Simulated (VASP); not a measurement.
Write the native input for VASP 6.6.1 that does the following.

| Quantity | Value |
| --- | --- |
| Task | single point |
| Functional | PBE |
| Potentials or basis | VASP PAW PBE potentials, release 64 (Mg, Zn, O) |
| Cutoff | 600 eV |
| k mesh | 4 × 4 × 4 |
| Occupations | gaussian, width 0.1 eV |
| Spin | no spin polarisation |
| Dipole correction | no |
| Further INCAR settings | ALGO = Normal; EDIFF = 1e-06; NBANDS = 46 |

The structure of Mg2ZnO3 lies in POSCAR:

```
Mg2ZnO3
1.0
    1.5159545072     -2.1383552456      4.5378245104
    1.5150000271     -2.1379080418     -4.5372581890
    3.0312403902      4.2764337662      0.0000896891
Mg Zn O
4 2 6
Direct
    0.1656195375      0.8343899954      0.9999946497
    0.6656033104      0.3343793460      0.4999988646
    0.3343793402      0.6656153603      0.5000058243
    0.8343933251      0.1656266233      1.0000091443
    0.5000154317      0.5000144494      1.0000105650
    0.9999958917      1.0000057425      0.5000060000
    0.2499988746      0.2499956005      0.2499938995
    0.7499972682      0.7499884694      0.7499964381
    0.9210912318      0.5789440665      0.2500193877
    0.4210995496      0.0789382518      0.7500109048
    0.5789023686      0.9210534226      0.2499778578
    0.0789038706      0.4210486723      0.7499764643
```

One way to write it, as run:

INCAR

```
ALGO = Normal
EDIFF = 1E-6
ENCUT = 600
GGA = PE
GGA_COMPAT = F
ISIF = 2
ISMEAR = 0
LASPH = T
LCHARG = F
LREAL = F
LWAVE = F
NBANDS = 46
NELM = 120
PREC = Accurate
SIGMA = 0.1
```

KPOINTS

```
k-points
0
Gamma
  4 4 4
```

Potentials or basis: VASP PAW PBE potentials, release 64 (Mg, Zn, O).

Command:

```bash
$ cat potpaw_PBE.64/Mg/POTCAR potpaw_PBE.64/Zn/POTCAR potpaw_PBE.64/O/POTCAR > POTCAR
$ mpirun -np 1 vasp_std > vasp.out
```

Results of the run:

```json
{
  "Pressure": "-0.5 GPa",
  "Largest force": "0.058 eV/Å",
  "Band gap on the k mesh": "2.68 eV"
}
```

Run time: 6.1 min on 1 thread of Oxide Virtual Turin-like Processor (shared host), peak memory 0.35 GiB.
